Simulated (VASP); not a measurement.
Input of a VASP 6.6.1 run:

INCAR

```
PREC = Accurate
ENCUT = 600
EDIFF = 1E-8
ISMEAR = 0
SIGMA = 0.01
LREAL = False
LASPH = True
NELM = 100
ALGO = Normal
ISIF = 3
LWAVE = False
LCHARG = False
IBRION = 6
NFREE = 2
POTIM = 0.015
NSW = 1
```

File KPOINTS:

```
regular mesh
0
Gamma
  8 8 8
```

File POSCAR:

```
MgS
1.0
    0.0000000000      2.4819229680      2.4819229680
    2.4819229680      0.0000000000      2.4819229680
    2.4819229680      2.4819229680      0.0000000000
Mg S
1 1
Direct
    0.0000000000      0.0000000000      0.0000000000
    0.5000000000      0.5000000000      0.5000000000
```

Potentials or basis: VASP PAW LDA potentials, release 64 (Mg, S).

Launch:

```sh
$ cat potpaw_LDA.64/Mg/POTCAR potpaw_LDA.64/S/POTCAR > POTCAR
$ mpirun -np 1 vasp_std > vasp.out
```

Q: Estimate the elastic constants C11, C12, C44.

A: 254, 57, 63 GPa.

Q: What does it give for the Voigt bulk modulus?

A: 123 GPa.

Q: Predict the highest phonon frequency at Γ, LO-TO splitting left out.

A: 322 cm⁻¹.

Phonon frequencies in cm⁻¹ (negative: imaginary):
```
              q point        frequencies
(0.000, 0.000, 0.000)  0 0 0 322 322 322
```

Pressure term: the cell is under a pressure of 9.4 GPa, the mean of the first three numbers on the first "in kB" line of OUTCAR. By convention, VASP's IBRION = 6 tables give the curvature of the energy in logarithmic strain, while the moduli and stability follow from the slopes of stress against strain. In a stressed cell the two differ by the pressure in the nine constants of the upper-left block (C11, C12, …, C33). So 9.4 GPa was added to those nine, and the others, such as C44, are unchanged. That makes C11 254 GPa in place of 245, and the Voigt bulk modulus 123 GPa in place of 113.

Caveat: the cell is under stress, which shifts elastic constants.

Run time: the LDA elastic-constant run behind this (2 atoms in its input) needed 2 min of wall time on one MPI rank of Intel Xeon 6975P-C (Granite Rapids). The host was shared, so the time is rough.
